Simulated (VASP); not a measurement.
# AlSi15C15 (a cell with a defect) in VASP: a series of runs, part 2 of 2

VASP 6.6.1. Earlier steps stand in the parts before.

**3. Single point, PBE, collinear spin**

File INCAR:

```
SYSTEM = AlSi15C15
ALGO     = Normal         ! electronic algorithm
EDIFF    = 1E-6           ! SCF threshold, eV
ENCUT    = 520            ! plane-wave cutoff, eV
GGA      = PE             ! functional
GGA_COMPAT= .False.      
ISIF     = 2              ! what is computed and relaxed
ISMEAR   = -1             ! smearing method
ISPIN    = 2              ! spin polarisation
LASPH    = .True.         ! aspherical terms in the spheres
LCHARG   = .True.         ! write CHGCAR
LELF     = .True.         ! ELF
LORBIT   = 11             ! projections on sites
LREAL    = Auto         
LVHAR    = .True.       
LWAVE    = .False.        ! write WAVECAR
MAGMOM   = 0 0 0 0 0 0 0 0 0 0 0 0 0.01 0 0 0.02 0 0.02 0 0 0.02 0.07 0.02 0 0.02 0.01 0.02 0.03 0.02 0.27 0 ! initial moments
NBANDS   = 86             ! bands
NELECT   = 121.0        
NELM     = 200            ! most SCF steps
NUPDOWN  = 1.0            ! fixed moment
PREC     = Accurate       ! precision mode
SIGMA    = 0.01           ! smearing width, eV
```

File KPOINTS:

```
k-points
0
Gamma
  1 1 1
  0 0 0
```

File POSCAR:

```
AlSi15C15
1.0
    6.1879230300      0.0000000600      0.0000000000
   -3.0939615600      5.3588985100      0.0000000000
    0.0000000000      0.0000000000     10.1287833600
Si Al C
15 1 15
Direct
    0.3302369535      0.1689500144      0.9413952951
    0.0011003948     -0.0022323618      0.7181003623
   -0.0050713882     -0.0009972198      0.1849376113
    0.3319824962      0.6667646296      0.9398887963
    0.1682434603      0.8172533930      0.4329480495
    0.0067842851      0.4933644469      0.6924094189
   -0.0016696808      0.4946454939      0.1871959279
    0.8261569000      0.1621853724      0.9419789782
    0.6880983766      0.3508093977      0.4338264374
    0.4965674523     -0.0010923942      0.6894100458
    0.4905776060      0.0062591166      0.1859511585
    0.8335047460      0.6628421761      0.9443560653
    0.6511080484      0.8577079697      0.4231927812
    0.5170951192      0.5141410989      0.6958005468
    0.4981749530      0.5013754161      0.1859324001
    0.1728128644      0.3076705010      0.4319629362
    0.3355217876      0.1745412752      0.7464311094
    0.1694819018      0.3279274624      0.2350080869
   -0.0057173542     -0.0042714001     -0.0024910198
    0.3388354823      0.6681343140      0.7485429129
    0.1542808564      0.8263845606      0.2483108692
    0.0160180369      0.4917583332      0.5073861112
   -0.0009938237      0.4950644232     -0.0012223581
    0.8276081618      0.1575939437      0.7492916701
    0.6671810368      0.3386942217      0.2480434136
    0.4916381956      0.0194308532      0.4987828074
    0.4921484177      0.0009940421     -0.0017849133
    0.8477806657      0.6656244641      0.7563734683
    0.6574468243      0.8421725010      0.2420287722
    0.6464203563      0.6038890185      0.5073823595
    0.5013349138      0.5021054168     -0.0026622151
```

Potentials or basis: VASP PAW PBE potentials, release 64 (Si, Al, C).

On the command line:

```
cat potpaw_PBE.64/Si/POTCAR potpaw_PBE.64/Al/POTCAR potpaw_PBE.64/C/POTCAR > POTCAR
mpirun -np 1 vasp_gam > vasp.out
```

OUTCAR:

```text
SYSTEM = AlSi15C15
   EDIFF = 1E-6
   ENCUT = 520
   GGA = PE
   ISIF = 2
   ISMEAR = -1
   ISPIN = 2
   LASPH = .True.
   LORBIT = 11
   LREAL = Auto
   NELECT = 121.0
   NELM = 200
   NUPDOWN = 1.0
   PREC = Accurate

 ion  position               nearest neighbor table
   1  0.330  0.169  0.941-  27 1.86  31 1.87  19 1.89  17 1.98   2 2.87  11 3.02  15 3.05   3 3.05
                             4 3.08  12 3.09   8 3.09   8 3.10  14 3.10  12 3.10   4 3.11  10 3.12
   2  0.001  0.998  0.718-  24 1.81  17 1.82  28 1.82   1 2.87   8 2.91  12 2.91  14 3.00   6 3.06
[... 463 lines left out ...]
      3.06567      5.35355      1.87319         0.055925      0.044024     -0.069201
     -0.00866      3.57312      9.51993         0.044167      0.000477     -0.068921
     -1.48747      4.37958      4.38524         0.607772      0.291962     -0.067167
     -1.48447      2.64389      7.01327        -0.018702      0.126194      0.028286
[... 23 lines left out ...]
      2.13159      3.23618      5.13917        -2.266652     -2.284914      1.034856
      1.54873      2.69073     10.10182         0.039337      0.034798      0.000476
 -----------------------------------------------------------------------------------
    total drift:                                0.014907      0.008629      0.031734

  FREE ENERGIE OF THE ION-ELECTRON SYSTEM (eV)
  ---------------------------------------------------
  free  energy   TOTEN  =      -226.8071881312 eV

  energy  without entropy=     -226.8071881312  energy(sigma->0) =     -226.80718813

 total charge

# of ion       s       p       d       tot
------------------------------------------
    1        0.664   0.964   0.000   1.628
    2        0.687   0.943   0.000   1.631
    3        0.662   0.964   0.000   1.626
    4        0.662   0.965   0.000   1.626
    5        0.714   0.882   0.000   1.596
    6        0.660   0.970   0.000   1.630
[... 23 lines left out ...]
   30        0.849   1.576   0.000   2.425
   31        0.786   1.781   0.000   2.567
--------------------------------------------------
tot         22.451  40.916   0.000  63.368

 magnetization (x)

# of ion       s       p       d       tot
------------------------------------------
    1        0.001   0.002   0.000   0.003
    2        0.003   0.011   0.000   0.013
    3       -0.000   0.003   0.000   0.002
    4       -0.000  -0.001   0.000  -0.001
    5        0.001   0.006   0.000   0.007
    6       -0.001  -0.002   0.000  -0.003
[... 23 lines left out ...]
   30        0.037   0.177   0.000   0.213
   31        0.000   0.002   0.000   0.002
--------------------------------------------------
tot          0.057   0.465   0.000   0.522
```

OSZICAR:

```text
N       E                     dE             d eps       ncg     rms          rms(c)
DAV:   1     0.772723620750E+03    0.77272E+03   -0.61738E+04   344   0.133E+03
DAV:   2    -0.146378090506E+03   -0.91910E+03   -0.83444E+03   504   0.261E+02
DAV:   3    -0.256527205347E+03   -0.11015E+03   -0.10786E+03   416   0.861E+01
DAV:   4    -0.260044643658E+03   -0.35174E+01   -0.35058E+01   424   0.168E+01
DAV:   5    -0.260120123385E+03   -0.75480E-01   -0.75406E-01   416   0.262E+00    0.357E+01
DAV:   6    -0.227614808875E+03    0.32505E+02   -0.10864E+02   400   0.243E+01    0.155E+01
DAV:   7    -0.226868036237E+03    0.74677E+00   -0.10210E+01   432   0.846E+00    0.721E+00
DAV:   8    -0.226794352348E+03    0.73684E-01   -0.97709E-01   384   0.302E+00    0.311E+00
DAV:   9    -0.226804091853E+03   -0.97395E-02   -0.17112E-01   400   0.136E+00    0.112E+00
DAV:  10    -0.226804769149E+03   -0.67730E-03   -0.22533E-02   408   0.558E-01    0.444E-01
DAV:  11    -0.226806321045E+03   -0.15519E-02   -0.12668E-02   408   0.330E-01    0.248E-01
DAV:  12    -0.226806796906E+03   -0.47586E-03   -0.21359E-03   424   0.155E-01    0.143E-01
DAV:  13    -0.226807160975E+03   -0.36407E-03   -0.10427E-03   384   0.983E-02    0.432E-02
DAV:  14    -0.226807177406E+03   -0.16430E-04   -0.97768E-05   400   0.326E-02    0.223E-02
DAV:  15    -0.226807184870E+03   -0.74641E-05   -0.28641E-05   392   0.155E-02    0.102E-02
DAV:  16    -0.226807187285E+03   -0.24153E-05   -0.35482E-06   368   0.649E-03    0.407E-03
DAV:  17    -0.226807188131E+03   -0.84608E-06   -0.81952E-07   208   0.315E-03
   1 F= -.22680719E+03 E0= -.22680719E+03  d E =-.169120E-10  mag=     1.0000
```

stdout:

```text
POSCAR found type information on POSCAR SiAlC
 POSCAR found :  3 types and      31 ions
 scaLAPACK will be used
 LDA part: xc-table for (Slater+PW92), standard interpolation
 POSCAR, INCAR and KPOINTS ok, starting setup
 FFT: planning ... GRIDC
 FFT: planning ... GRID_SOFT
 FFT: planning ... GRID
 WAVECAR not read
 entering main loop
 the old and the new charge density differ
 old charge density:   123.00000 new  121.00000
    0.357E+01
```

Run time: 2.6 min. Hardware: 1 thread of Intel Xeon 8481C, shared host; peak memory 0.56 GiB.

What came out:

| Property | Result |
| --- | --- |
| Free energy | -226.8072 eV |
| Largest force | 3.381 eV/Å |
| Net moment | 1.00 μB per cell |
| Site moments | Si +0.00, +0.01, -0.00 (each value once); Al +0.02; C +0.00, +0.03, +0.01, +0.11, +0.02, +0.05, +0.21 (each value once) μB |
| Valence electrons inside the program's atomic spheres | Si 1.63, 1.60, 1.62, 1.66, 1.67, 1.59 (each value once); Al 0.76; C 2.55, 2.58, 2.57, 2.56, 2.49, 2.51, 2.42 (each value once) |

Forces on the atoms (eV/Å):
```
Si   0.039  0.075 -0.057
Si   0.150  0.214  0.177
Si   0.056  0.044 -0.069
Si   0.044  0.000 -0.069
Si   0.608  0.292 -0.067
Si  -0.019  0.126  0.028
Si   0.025  0.002 -0.020
Si   0.026  0.005  0.023
Si   0.038 -0.066 -0.023
Si   0.011  0.052  0.049
Si   0.116 -0.001  0.008
Si  -0.007  0.078 -0.030
Si   0.425 -0.010  0.142
Si   0.180  0.279 -0.768
Si   0.064  0.024 -0.015
Al  -0.265 -0.019 -0.023
C    0.110  0.203 -0.115
C    0.050  0.052 -0.002
C    0.042  0.067  0.008
C    0.023  0.020 -0.046
C    0.054 -0.009 -0.006
C   -0.356  0.440 -0.077
C    0.006  0.034 -0.008
C    0.030  0.061 -0.019
C    0.060 -0.032 -0.007
C    0.322  0.107 -0.056
C    0.033 -0.006 -0.004
C    0.143  0.231 -0.019
C    0.220 -0.012  0.030
C   -2.267 -2.285  1.035
C    0.039  0.035  0.000
```

Caveat: the k points lie up to 1.17 Å⁻¹ apart, too coarse for converged energies, forces and pressures; the cell carries a net charge on a neutralising background, which shifts energy and pressure; the cell is charged against a uniform background, so pressure and absolute levels hang on convention; the total moment is fixed, so each spin has its own Fermi level and the state may be an excited one.

**4. Single point, PBE, collinear spin**

File INCAR:

```
SYSTEM = AlSi15C15
  PREC = Accurate
  ENCUT = 520
  EDIFF = 1E-6
  ISMEAR = -1
  SIGMA = 0.01
  LREAL = Auto
  LASPH = .TRUE.
  NELM = 200
  ALGO = Normal
  ISIF = 2
  LWAVE = .FALSE.
  LCHARG = .FALSE.
  ISPIN = 2
  MAGMOM = 0 0.01 0 0 0 0 0 0 0.02 0 0 0 0.02 0 0 0.03 0 0.01 0.01 0 0 0.05 0.01 0.02 0.01 0.02 0 0.01 0 0.19 0
  LORBIT = 11
  NUPDOWN = 1.0
  GGA = PE
  NBANDS = 86
  GGA_COMPAT = .FALSE.
```

File KPOINTS:

```
regular mesh
0
G
  1 1 1
  0 0 0
```

File POSCAR:

```
AlSi15C15
1.0
    6.1879230300      0.0000000600      0.0000000000
   -3.0939615600      5.3588985100      0.0000000000
    0.0000000000      0.0000000000     10.1287833600
Si Al C
15 1 15
Direct
    0.3284308933      0.1641316734      0.9355718908
   -0.0185268586     -0.0248334613      0.6964992487
    0.0012478550     -0.0001782083      0.1841574584
    0.3318337601      0.6655961059      0.9400806258
    0.1891979344      0.8302486006      0.4286655016
    0.0006127814      0.4928848708      0.6925943374
    0.0034338685      0.4942024923      0.1883587527
    0.8304703332      0.1612280861      0.9377670212
    0.6869145928      0.3715032026      0.4397430414
    0.4941602774     -0.0012224582      0.6879693989
    0.5020160047      0.0076569784      0.1854008456
    0.8326921396      0.6565423740      0.9449012443
    0.6725603596      0.8671920080      0.4284766339
    0.5077017216      0.5081072098      0.6965692472
    0.4967718046      0.4997637043      0.1858171839
    0.1700542310      0.3231858164      0.4367892809
    0.3222278245      0.1632592928      0.7420679002
    0.1686408295      0.3261338103      0.2387464431
   -0.0030948448     -0.0070930621     -0.0020894908
    0.3320051977      0.6677114660      0.7512612058
    0.1695611314      0.8305899023      0.2439868553
    0.0113967394      0.5158487316      0.5041502833
    0.0009770785      0.4921677459      0.0031137007
    0.8259230239      0.1556603375      0.7475263051
    0.6701599727      0.3436685648      0.2497210089
    0.5057985517      0.0322668864      0.4964841108
    0.4974233302      0.0013734110     -0.0031513163
    0.8328041865      0.6456183008      0.7641306685
    0.6644326975      0.8381268934      0.2420109023
    0.6021146695      0.5970226825      0.5230165176
    0.4974888277      0.4981169106     -0.0020810002
```

On the command line:

```
cat potpaw_PBE.64/Si/POTCAR potpaw_PBE.64/Al/POTCAR potpaw_PBE.64/C/POTCAR > POTCAR
mpirun -np 1 vasp_gam > vasp.out
```

Wall time 2.2 min (1 thread of Intel Xeon 8481C, shared host); peak memory 0.56 GiB.

Results (log left out):

```yaml
Free_energy: -209.2866 eV
Pressure: 4.4 GPa
Largest_force: 2.896 eV/Å
Net_moment: 1.00 μB per cell
Site_moments: Si +0.00, +0.18, +0.02, +0.01, -0.00, +0.04 (each value once); Al +0.00; C +0.01, +0.00, -0.00, +0.02, +0.03 (each value once) μB
Valence_electrons_inside_the_program's_atomic_spheres: Si 1.64, 1.65, 1.66, 1.63, 1.69 (each value once); Al 0.78; C 2.54, 2.60, 2.58, 2.57, 2.59, 2.56, 2.52, 2.61, 2.51 (each value once)
```

Forces in eV/Å, atoms in the order of the input:
```
Si   0.064  0.059  0.094
Si   0.266  0.613  0.263
Si  -0.007  0.019  0.046
Si   0.036  0.035  0.023
Si   0.024 -0.006  0.110
Si  -0.014  0.124 -0.066
Si  -0.047  0.028  0.038
Si  -0.009  0.033  0.070
Si  -0.039  0.122  0.185
Si   0.009  0.108  0.098
Si   0.004  0.007  0.077
Si  -0.014  0.111 -0.127
Si   0.154 -0.270  0.110
Si   0.059  0.020 -0.063
Si   0.026  0.042  0.025
Al   0.169  0.340  0.151
C    0.154  0.201  0.306
C   -0.001  0.042  0.026
C    0.029  0.058  0.040
C    0.083  0.063 -0.024
C   -0.013  0.017  0.068
C    0.023 -0.075  0.002
C   -0.048  0.062 -0.073
C   -0.038  0.140  0.133
C   -0.035  0.003  0.093
C    0.151 -0.027  0.097
C    0.032 -0.014  0.072
C   -0.057  0.370 -0.338
C    0.005  0.015 -0.003
C   -1.019 -2.311 -1.417
C    0.055  0.071 -0.014
```

Stress tensor (GPa, compression positive):
```
 9.23 -0.15  0.32
-0.15  3.28 -0.05
 0.32 -0.05  0.74
```

Caveat: the k points lie up to 1.17 Å⁻¹ apart, too coarse for converged energies, forces and pressures; the total moment is fixed, so each spin has its own Fermi level and the state may be an excited one.
